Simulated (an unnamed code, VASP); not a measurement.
## SnSe in VASP and in the unnamed code

The input INCAR:

```
SYSTEM = SnSe
PREC = Accurate
ENCUT = 520
EDIFF = 1E-6
ISMEAR = 0
SIGMA = 0.03
LREAL = .False.
LASPH = .True.
NELM = 60
ALGO = Normal
ISIF = 2
LWAVE = .False.
LCHARG = .True.
GGA = PE
IVDW = 12
LELF = .True.
LVHAR = .True.
NBANDS = 28
```

File KPOINTS:

```
regular mesh
0
Gamma
  8 8 6
  0 0 0
```

Contents of POSCAR:

```
SnSe
1.0
    4.1343133752      0.0000000000      0.0000000000
    0.0000000000      4.1343133752      0.0000000000
    0.0000000000      0.0000000000      6.2271028057
Sn Se
2 2
Direct
    0.5000000000      0.0000000000      0.2201110030
    0.0000000000      0.5000000000      0.7798889970
    0.5000000000      0.0000000000      0.7499352227
    0.0000000000      0.5000000000      0.2500647773
```

Input for the unnamed code:

```yaml
crystal:
  lattice:
    - [4.1343133752, 0.0, 0.0]
    - [0.0, 4.1343133752, 0.0]
    - [0.0, 0.0, 6.2271028057]
  atoms:
    - { symbol: Sn, position: [0.5, 0.0, 0.220111003] }
    - { symbol: Sn, position: [0.0, 0.5, 0.779888997] }
    - { symbol: Se, position: [0.5, 0.0, 0.7499352227] }
    - { symbol: Se, position: [0.0, 0.5, 0.2500647773] }
basis:
  ecutwfc: 420
kpoints:
  mp_grid: { grid: [8, 8, 6] }
hamiltonian:
  xc: pbe
  dispersion: d3bj
scf:
  occupations: { method: gaussian, width: 0.03 }
output:
  forces: true
  stress: true
  eigenvalues: true
```

Alike in both runs: task single point; functional PBE; dispersion D3(BJ); k mesh 8 × 8 × 6; occupations gaussian, width 0.03 eV; no spin polarisation.

|  | VASP | unnamed code |
| --- | --- | --- |
| version | VASP 6.6.1 | unnamed code |
| potentials or method | VASP PAW PBE potentials, release 64 (Sn_d, Se) | scalar-relativistic, plane waves, PAW |
| plane-wave cutoff (eV) | 520 | 420 |
| valence electrons in the cell | 40 | 60 |

|  | VASP | unnamed code | unnamed code less VASP |
| --- | --- | --- | --- |
| gap on the k mesh at the Fermi level (eV) | 0.21 | 0.21 | +0.004 |
| least direct gap on the mesh (eV) | 0.33 | 0.33 | +0.001 |
| pressure (GPa) | 1.2 | 1.2 | -0.01 |
| traceless stress, the component that is largest in VASP (GPa) | -4.49 | -4.49 | +0.004 |
| rms of the force components (eV/Å) | 0.093 | 0.092 | -0.0010 |

Atom by atom the forces differ by 0.004 eV/Å (rms over components). VASP's potentials hold 40 valence electrons a cell and the unnamed code's 60, so a difference there can come from the potentials and not from the codes.

Time and hardware:

- unnamed code: 14 s of wall time on 1 thread of an Arm Neoverse V1, started by `dft run input.yaml --threads 1 --pin off --max-ram 2048MiB --backend cpu --events-out ev --progress --plain --runs-dir out`.

Each time is that of a single run on a host shared with other jobs, which can slow it. A run may also have computed things that aren't shown. The unnamed code was a development build. These times show the scale of the cost.
